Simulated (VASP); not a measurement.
# PbS (P6_3/mmc) in VASP: further runs

The runs below take PbS through single point, with HSE06, PBE-based screened hybrid with 75 % exact exchange.

Everything below comes from runs of VASP 6.6.1. Logs are shortened: lines on timing, memory, paths and dates and some standing lists are left out, and cuts for length are marked.

### 1 The cell of the first run

Symmetry: P6_3/mmc, No. 194, hexagonal system. The conventional cell has a = 4.123 Å, b = 4.123 Å, c = 7.334 Å, α = 90.00°, β = 90.00°, γ = 120.00°. Pb (site symmetry -3m) has 6 S at 3.00 Å and 8 Pb at 3.67 to 4.12 Å within 4.2 Å. Within 4.2 Å of S (site symmetry -6m2) lie 6 Pb at 3.00 Å and 6 S at 4.12 Å.

### 2 Single point, HSE06

File POSCAR:

```
PbS
1.0
    4.1234513027      0.0000000000      0.0000000000
   -2.0617256514      3.5710135794      0.0000000000
    0.0000000000      0.0000000000      7.3337316350
Pb S
2 2
Direct
    0.0000000000      0.0000000000      0.0000000000
    0.0000000000      0.0000000000      0.5000000000
    0.3333333333      0.6666666667      0.2500000000
    0.6666666667      0.3333333333      0.7500000000
```

File INCAR.step1:

```
  PREC = Accurate
  ENCUT = 520
  EDIFF = 1E-5
  ISMEAR = 1
  SIGMA = 0.5
  LREAL = F
  LASPH = T
  NELM = 60
  ALGO = Normal
  ISIF = 2
  LWAVE = T
  LCHARG = F
  NBANDS = 28
  GGA = PE
  KPAR = 2
```

File INCAR.step2:

```
  PREC = Accurate
  ENCUT = 520
  EDIFF = 1E-7
  ISMEAR = 1
  SIGMA = 0.5
  LREAL = F
  LASPH = T
  NELM = 60
  ALGO = Normal
  ISIF = 2
  LWAVE = F
  LCHARG = F
  GGA = PE
  LHFCALC = T
  HFSCREEN = 0.2079
  PRECFOCK = Normal
  NBANDS = 28
  ISTART = 1
  KPAR = 2
```

File KPOINTS:

```
regular mesh
0
Gamma
  6 6 2
```

Potentials or basis: VASP PAW PBE potentials, release 64 (Pb_d, S).

Launch:

```console
$ cat potpaw_PBE.64/Pb_d/POTCAR potpaw_PBE.64/S/POTCAR > POTCAR
$ cp INCAR.step1 INCAR
$ mpirun -np 2 vasp_std > vasp.out
$ cp INCAR.step2 INCAR
$ mpirun -np 2 vasp_std > vasp.out
```

OUTCAR:

```text
PREC = Accurate
   ENCUT = 520
   EDIFF = 1E-7
   ISMEAR = 1
   LREAL = F
   LASPH = T
   NELM = 60
   ISIF = 2
   GGA = PE
   LHFCALC = T
   HFSCREEN = 0.2079
   PRECFOCK = Normal
   ISTART = 1

 ion  position               nearest neighbor table
   1  0.000  0.000  0.000-   3 3.00   4 3.00   4 3.00   3 3.00   4 3.00   3 3.00   2 3.67   2 3.67

   2  0.000  0.000  0.500-   3 3.00   4 3.00   4 3.00   3 3.00   4 3.00   3 3.00   1 3.67   1 3.67

   3  0.333  0.667  0.250-   1 3.00   2 3.00   1 3.00   2 3.00   1 3.00   2 3.00
   4  0.667  0.333  0.750-   1 3.00   2 3.00   1 3.00   2 3.00   1 3.00   2 3.00

  LATTYP: Found a hexagonal cell.
 ALAT       =     4.1234513027
 C/A-ratio  =     1.7785420747

  Lattice vectors:

 A1 = (   4.1234513027,   0.0000000000,   0.0000000000)
 A2 = (  -2.0617256514,   3.5710135794,   0.0000000000)
 A3 = (   0.0000000000,   0.0000000000,   7.3337316350)

Analysis of symmetry for initial positions (statically):
=====================================================================
 Subroutine PRICEL returns:
 Original cell was already a primitive cell.

 Routine SETGRP: Setting up the symmetry group for a
 hexagonal supercell.

 Subroutine GETGRP returns: Found 24 space group operations
 (whereof 12 operations were pure point group operations)
 out of a pool of 24 trial point group operations.

The static configuration has the point symmetry D_3d.
 The point group associated with its full space group is D_6h.

Analysis of symmetry for dynamics (positions and initial velocities):
=====================================================================
 Subroutine PRICEL returns:
 Original cell was already a primitive cell.

 Routine SETGRP: Setting up the symmetry group for a
 hexagonal supercell.

 Subroutine GETGRP returns: Found 24 space group operations
 (whereof 12 operations were pure point group operations)
 out of a pool of 24 trial point group operations.

The dynamic configuration has the point symmetry D_3d.
 The point group associated with its full space group is D_6h.

 Subroutine INISYM returns: Found 24 space group operations
 (whereof 12 operations are pure point group operations),
 and found     1 'primitive' translations

----------------------------------------------------------------------------------------

                                     Primitive cell

  volume of cell :     107.9885

  direct lattice vectors                    reciprocal lattice vectors
     4.123451303  0.000000000  0.000000000     0.242515293  0.140016270  0.000000000
    -2.061725651  3.571013579  0.000000000     0.000000000  0.280032539  0.000000000
     0.000000000  0.000000000  7.333731635     0.000000000  0.000000000  0.136356230

  length of vectors
     4.123451303  4.123451303  7.333731635     0.280032539  0.280032539  0.136356230

  position of ions in fractional coordinates (direct lattice)
     0.000000000  0.000000000  0.000000000
     0.000000000  0.000000000  0.500000000
     0.333333333  0.666666667  0.250000000
     0.666666667  0.333333333  0.750000000

  ion indices of the primitive-cell ions
   primitive index   ion index
                 1           1
                 2           2
                 3           3
                 4           4

----------------------------------------------------------------------------------------

 KPOINTS: regular mesh

Automatic generation of k-mesh.
 Grid dimensions read from file:
 generate k-points for:    6    6    2

 Generating k-lattice:

  Cartesian coordinates                     Fractional coordinates (reciprocal lattice)
     0.040419215  0.023336045  0.000000000     0.166666667 -0.000000000  0.000000000
     0.000000000  0.046672090  0.000000000     0.000000000  0.166666667  0.000000000
     0.000000000  0.000000000  0.068178115     0.000000000  0.000000000  0.500000000

  Length of vectors
     0.046672090  0.046672090  0.068178115

  Shift w.r.t. Gamma in fractional coordinates (k-lattice)
     0.000000000  0.000000000  0.000000000

 Subroutine IBZKPT returns following result:
 ===========================================

 Found     14 irreducible k-points:

 Following reciprocal coordinates:
            Coordinates               Weight
  0.000000  0.000000  0.000000      1.000000
  0.166667 -0.000000  0.000000      6.000000
  0.333333 -0.000000  0.000000      6.000000
  0.500000  0.000000  0.000000      3.000000
  0.166667  0.166667  0.000000      6.000000
  0.333333  0.166667  0.000000     12.000000
  0.333333  0.333333  0.000000      2.000000
  0.000000  0.000000  0.500000      1.000000
  0.166667 -0.000000  0.500000      6.000000
  0.333333 -0.000000  0.500000      6.000000
  0.500000  0.000000  0.500000      3.000000
  0.166667  0.166667  0.500000      6.000000
  0.333333  0.166667  0.500000     12.000000
  0.333333  0.333333  0.500000      2.000000
   k-points           NKPTS =     14   k-points in BZ     NKDIM =     72   number of bands    NBANDS=     28
   number of dos      NEDOS =    301   number of ions     NIONS =      4
   total plane-waves  NPLWV =  57344
   dimension x,y,z NGX =    32 NGY =   32 NGZ =   56
   dimension x,y,z NGXF=    64 NGYF=   64 NGZF=  112
   ions per type =               2   2
   NGX,Y,Z   is equivalent  to a cutoff of  12.90, 12.90, 12.69 a.u.
   NGXF,Y,Z  is equivalent  to a cutoff of  25.80, 25.80, 25.39 a.u.
 SYSTEM =  unknown system
   PREC   = accura    normal or accurate (medium, high low for compatibility)
   ISTART =      1    job   : 0-new  1-cont  2-samecut
   ICHARG =      0    charge: 1-file 2-atom 10-const
   ISPIN  =      1    spin polarized calculation?
   LNONCOLLINEAR =      F non collinear calculations
   LSORBIT =      F    spin-orbit coupling
   LASPH  =      T    aspherical Exc in radial PAW
   ENCUT  =  520.0 eV  38.22 Ry    6.18 a.u.   7.67  7.67 13.64*2*pi/ulx,y,z
   NELM   =     60;   NELMIN=  2; NELMDL=  0     # of ELM steps
   EDIFF  = 0.1E-06   stopping-criterion for ELM
   LREAL  =      F    real-space projection
   EDIFFG = 0.1E-05   stopping-criterion for IOM
   NSW    =      0    number of steps for IOM
   IBRION =     -1    ionic relax: 0-MD 1-quasi-New 2-CG
   NFREE  =      0    steps in history (QN), initial steepest desc. (CG)
   ISIF   =      2    stress and relaxation
   ISYM   =      3    0-nonsym 1-usesym 2-fastsym
   POTIM  = 0.5000    time-step for ionic-motion
   TEBEG  =    0.0;   TEEND  =   0.0 temperature during run
   PSTRESS=    0.0 pullay stress
   NELECT =      40.0000    total number of electrons
   NUPDOWN=      -1.0000    fix difference up-down
   EMIN   =  10.00;   EMAX   =-10.00  energy-range for DOS
   EFERMI =   0.00;   METHOD = LEGACY
   ISMEAR =     1;   SIGMA  =   0.50  broadening in eV -4-tet -1-fermi 0-gaus
   EFERMI_NEDOS =   21; number of points for ismear=-14 and -15
   IALGO  =     38    algorithm
   IMIX   =      1    mixing-type and parameters
     AMIX     =   0.40;   BMIX     =  1.00
     AMIX_MAG =   1.60;   BMIX_MAG =  1.00
  volume/ion in A,a.u.               =      27.00       182.19
  Fermi-wavevector in a.u.,A,eV,Ry     =   1.175716  2.221781 18.807438  1.382308
  Thomas-Fermi vector in A             =   2.312092
   LORBIT       =      0    0 simple, 1 ext, 2 COOP (PROOUT), +10 PAW based schemes
   GGA     = PE    functional components
   LHFCALC =     T    Hartree Fock is set to
   PRECFOCK=normal    Normal, Fast or Accurate (Low or Medium for compatibility)
   ENCUT4O =  -1.0   cutoff for four orbital integrals eV
   NKREDX  =     1    reduce k-point grid by
   NKREDY  =     1    reduce k-point grid by
   NKREDZ  =     1    reduce k-point grid by
   AEXX    =    0.2500 exact exchange contribution
   HFSCREEN=    0.2079 screening length (either q_TF or 0.3 A-1)
   HFSCREENC=   0.2079 screening length for correlation (either q_TF or 0.3 A-1)
   ENCUTFOCK=  -1.0 apply spherical cutoff to Coloumb kernel
   IVDW    =     0    specifies the selected vdW correction
   LEPSILON=     F    determine dielectric tensor
   LRPA    =     F    only Hartree local field effects (RPA)
 non-spin polarized calculation
 Methfessel and Paxton  Order N= 1 SIGMA  =   0.50
  energy-cutoff  :      520.00
  volume of cell :      107.99
 maximum number of plane-waves:      2937
 NGX is ok and might be reduce to    32

 number of electron      39.9999995 magnetization

 Free energy of the ion-electron system (eV)
  ---------------------------------------------------
  ext. energy  EPLUGINS =         0.00000000
  ---------------------------------------------------
  free energy    TOTEN  =       -20.52804535 eV

  energy without entropy =      -20.53622611  energy(sigma->0) =      -20.53077227

 E-fermi :   5.7155     XC(G=0):  -7.9043

 val. band max:        5.6094234243   @ k =   0.0000   0.0000   0.0000
 cond. band min:       5.9289585802   @ k =   0.0000   0.0000   0.0000
 fundamental gap:      0.3195351560
 Fermi energy:         5.7155089755

 k-point     1 :       0.0000    0.0000    0.0000
  band No.  band energies     occupation
      1     -13.6177      2.00000
      2     -13.5594      2.00000
      3     -13.5594      2.00000
      4     -13.5357      2.00000
      5     -13.5357      2.00000
      6     -13.5226      2.00000
[... 20 lines left out ...]
     27      11.7993     -0.00000
     28      13.4476     -0.00000

 k-point     2 :       0.1667   -0.0000    0.0000
  band No.  band energies     occupation
      1     -13.6117      2.00000
      2     -13.5856      2.00000
      3     -13.5512      2.00000
      4     -13.5402      2.00000
      5     -13.5304      2.00000
      6     -13.5221      2.00000
[... 20 lines left out ...]
     27      11.5733     -0.00000
     28      12.4232     -0.00000

 k-point     3 :       0.3333   -0.0000    0.0000
  band No.  band energies     occupation
      1     -13.6451      2.00000
      2     -13.5992      2.00000
      3     -13.5520      2.00000
      4     -13.5487      2.00000
      5     -13.5370      2.00000
      6     -13.4975      2.00000
[... 306 lines left out ...]
      3     -13.5272      2.00000
      4     -13.5272      2.00000
      5     -13.5227      2.00000
      6     -13.5227      2.00000
[... 20 lines left out ...]
     27      12.8001     -0.00000
     28      12.8001     -0.00000

 k-point    14 :       0.3333    0.3333    0.5000
  band No.  band energies     occupation
      1     -13.5862      2.00000
      2     -13.5862      2.00000
      3     -13.5388      2.00000
      4     -13.5388      2.00000
      5     -13.5067      2.00000
      6     -13.5067      2.00000
[... 20 lines left out ...]
     27      13.6552     -0.00000
     28      13.6552     -0.00000

------------------------ aborting loop because EDIFF is reached ----------------------------------------

  FORCE on cell =-STRESS in cart. coord.  units (eV):
  Direction    XX          YY          ZZ          XY          YZ          ZX
  --------------------------------------------------------------------------------------
  -------------------------------------------------------------------------------------
  Total       -0.0492208     -0.0492208     -0.3291743      0.0000000     -0.0000000      0.0000000
  in kB       -0.7302666     -0.7302666     -4.8838142      0.0000000     -0.0000000      0.0000000
  external PRESSURE =      -2.1147825 kB  Pullay stress =       0.0000000 kB

 VOLUME and BASIS-vectors are now :
 -----------------------------------------------------------------------------
  energy-cutoff  :      520.00
  volume of cell :      107.99
      direct lattice vectors                 reciprocal lattice vectors
     4.123451303  0.000000000  0.000000000     0.242515293  0.140016270  0.000000000
    -2.061725651  3.571013579  0.000000000     0.000000000  0.280032539  0.000000000
     0.000000000  0.000000000  7.333731635     0.000000000  0.000000000  0.136356230

 POSITION                                       TOTAL-FORCE (eV/Angst)
 -----------------------------------------------------------------------------------
      0.00000      0.00000      0.00000        -0.000000      0.000000      0.000000
      0.00000      0.00000      3.66687        -0.000000      0.000000      0.000000
     -0.00000      2.38068      1.83343         0.000000      0.000000     -0.000000
      2.06173      1.19034      5.50030        -0.000000     -0.000000      0.000000
 -----------------------------------------------------------------------------------
    total drift:                                0.000001     -0.000000      0.000002

  FREE ENERGIE OF THE ION-ELECTRON SYSTEM (eV)
  ---------------------------------------------------
  free  energy   TOTEN  =       -20.5280453455 eV

  energy  without entropy=      -20.5362261111  energy(sigma->0) =      -20.53077227
```

Wall time 71 min (2 MPI ranks of Intel Xeon Platinum 8259CL at 2.50GHz (Skylake/Cascade Lake), shared host); peak memory 0.38 GiB.

Results:

```yaml
Free_energy: -20.5280 eV
Pressure: -0.2 GPa
Band_gap_on_the_k_mesh: 0.32 eV
```

Levels at points of the mesh, in eV from the valence-band top:
| k point | band 17 | band 18 | band 19 | band 20 | band 21 | band 22 | band 23 | band 24 |
| --- | --- | --- | --- | --- | --- | --- | --- | --- |
| (0.00, 0.00, 0.00) | -2.71 | -2.26 | -2.26 | 0.00 | 0.32 | 3.54 | 3.54 | 3.98 |
| (0.50, 0.00, 0.00) | -3.93 | -2.42 | -2.24 | -1.36 | 0.36 | 2.11 | 2.83 | 4.08 |
| (0.00, 0.00, 0.50) | -2.48 | -2.48 | -1.99 | -1.99 | 2.84 | 2.84 | 3.60 | 3.60 |
| (0.50, 0.00, 0.50) | -3.38 | -3.38 | -3.31 | -3.31 | 2.86 | 2.86 | 3.08 | 3.08 |

Caveat: the k points lie up to 0.43 Å⁻¹ apart; the PAW data sets were made with another functional, which shifts forces and pressure a little; spin-orbit coupling is left out, which moves the levels of the heavy elements. A k mesh can miss the band edges.

### 3 Single point, HSE06

POSCAR is that of step 2.

File INCAR.step1:

```
PREC = Accurate
ENCUT = 520
EDIFF = 1E-5
ISMEAR = -1
SIGMA = 0.02
LREAL = False
LASPH = True
NELM = 60
ALGO = Normal
ISIF = 2
LWAVE = True
LCHARG = False
GGA = PE
NBANDS = 28
KPAR = 2
```

File INCAR.step2:

```
PREC = Accurate
ENCUT = 520
EDIFF = 1E-7
ISMEAR = -1
SIGMA = 0.02
LREAL = False
LASPH = True
NELM = 60
ALGO = Normal
ISIF = 2
LWAVE = False
LCHARG = False
GGA = PE
LHFCALC = True
HFSCREEN = 0.2079
PRECFOCK = Normal
ISTART = 1
NBANDS = 28
KPAR = 2
```

KPOINTS is that of step 2.

Potentials or basis: VASP PAW PBE potentials, release 64 (Pb_d, S).

Launch:

```console
$ cat potpaw_PBE.64/Pb_d/POTCAR potpaw_PBE.64/S/POTCAR > POTCAR
$ cp INCAR.step1 INCAR
$ mpirun -np 2 vasp_std > vasp.out
$ cp INCAR.step2 INCAR
$ mpirun -np 2 vasp_std > vasp.out
```

Wall time 64 min (2 MPI ranks of Intel Xeon Platinum 8259CL at 2.50GHz (Skylake/Cascade Lake), shared host); peak memory 0.38 GiB.

Results (log left out):

```yaml
Free_energy: -20.5314 eV
Pressure: -0.2 GPa
Band_gap_on_the_k_mesh: 0.33 eV
```

Stress tensor (GPa, compression positive):
```
-0.04  0.00  0.00
 0.00 -0.04  0.00
 0.00  0.00 -0.41
```

Levels at points of the mesh, in eV from the valence-band top:
```tsv
k point	band 18	band 19	band 20	band 21	band 22	band 23
(0.00, 0.00, 0.00)	-2.25	-2.25	0.00	0.33	3.55	3.55
(0.50, 0.00, 0.00)	-2.41	-2.23	-1.35	0.37	2.11	2.84
(0.00, 0.00, 0.50)	-2.47	-1.99	-1.99	2.85	2.85	3.61
(0.50, 0.00, 0.50)	-3.38	-3.30	-3.30	2.87	2.87	3.09
```

Caveat: the k points lie up to 0.43 Å⁻¹ apart; the PAW data sets were made with another functional, which shifts forces and pressure a little; spin-orbit coupling is left out, which moves the levels of the heavy elements. A k mesh can miss the band edges.

### 4 Single point, PBE-based screened hybrid with 75 % exact exchange

POSCAR is that of step 3.

File INCAR.step1:

```
PREC     = Accurate       # precision mode
ENCUT    = 520            # plane-wave cutoff, eV
EDIFF    = 1E-5           # SCF threshold, eV
ISMEAR   = -1             # smearing method
SIGMA    = 0.02           # smearing width, eV
LREAL    = False          # projectors in reciprocal space
LASPH    = True           # aspherical terms in the spheres
NELM     = 80             # most SCF steps
ALGO     = Normal         # electronic algorithm
ISIF     = 2              # what is computed and relaxed
LWAVE    = True           # write WAVECAR
LCHARG   = False          # write CHGCAR
GGA      = PE             # functional
NBANDS   = 28             # bands
KPAR     = 2
```

File INCAR.step2:

```
PREC     = Accurate       # precision mode
ENCUT    = 520            # plane-wave cutoff, eV
EDIFF    = 1E-6           # SCF threshold, eV
ISMEAR   = -1             # smearing method
SIGMA    = 0.02           # smearing width, eV
LREAL    = False          # projectors in reciprocal space
LASPH    = True           # aspherical terms in the spheres
NELM     = 80             # most SCF steps
ALGO     = Normal         # electronic algorithm
ISIF     = 2              # what is computed and relaxed
LWAVE    = False          # write WAVECAR
LCHARG   = False          # write CHGCAR
GGA      = PE             # functional
LHFCALC  = True           # exact exchange
AEXX     = 0.75           # exact-exchange fraction
HFSCREEN = 0.1            # screening, 1/A
PRECFOCK = Normal       
ISTART   = 1            
NBANDS   = 28             # bands
KPAR     = 2
```

File KPOINTS:

```
Automatic mesh
0
Gamma
  6 6 2
```

Launch:

```console
$ cat potpaw_PBE.64/Pb_d/POTCAR potpaw_PBE.64/S/POTCAR > POTCAR
$ cp INCAR.step1 INCAR
$ mpirun -np 2 vasp_std > vasp.out
$ cp INCAR.step2 INCAR
$ mpirun -np 2 vasp_std > vasp.out
```

Wall time 51 min (2 MPI ranks of Intel Xeon Platinum 8259CL at 2.50GHz (Skylake/Cascade Lake), shared host); peak memory 0.38 GiB.

Results (log left out):

* Free energy: -30.6601 eV
* Pressure: -2.3 GPa
* Band gap on the k mesh: 2.07 eV

Stress tensor (GPa, compression positive):
```
-1.99  0.00  0.00
 0.00 -1.99  0.00
 0.00  0.00 -2.92
```

Levels at points of the mesh, in eV from the valence-band top:
```
           k point  band 18  band 19  band 20  band 21  band 22  band 23
(0.00, 0.00, 0.00)    -3.23    -3.23     0.00     2.07     5.73     5.73
(0.50, 0.00, 0.00)    -3.43    -3.05    -1.81     2.11     4.07     4.87
(0.00, 0.00, 0.50)    -3.48    -2.41    -2.41     4.83     4.83     5.77
(0.50, 0.00, 0.50)    -4.43    -4.27    -4.27     4.79     4.79     5.16
```

Caveat: the k points lie up to 0.43 Å⁻¹ apart; the PAW data sets were made with another functional, which shifts forces and pressure a little; spin-orbit coupling is left out, which moves the levels of the heavy elements.

### 5 Summary

| level | smearing | share of exact exchange | screening parameter | gap on the mesh (eV) | pressure (GPa) |
| --- | --- | --- | --- | --- | --- |
| HSE06 | methfessel-paxton 0.5 eV | 0.25 | 0.2079 1/Å | 0.32 | -0.2 |
| HSE06 | fermi-dirac 0.02 eV | 0.25 | 0.2079 1/Å | 0.33 | -0.2 |
| PBE-based screened hybrid with 75 % exact exchange | fermi-dirac 0.02 eV | 0.75 | 0.1 1/Å | 2.07 | -2.3 |

Alike in all rows: task single point; potentials or basis VASP PAW PBE potentials, release 64 (Pb_d, S); no spin polarisation; cell as given; k mesh 6 × 6 × 2; cutoff (eV) 520.

Caveats: all runs use coarse meshes; the PAW data sets were made with another functional, which shifts forces and pressure a little; spin-orbit coupling is left out, which moves the levels of the heavy elements.

Absolute energies hang on the potentials; compare differences alone.
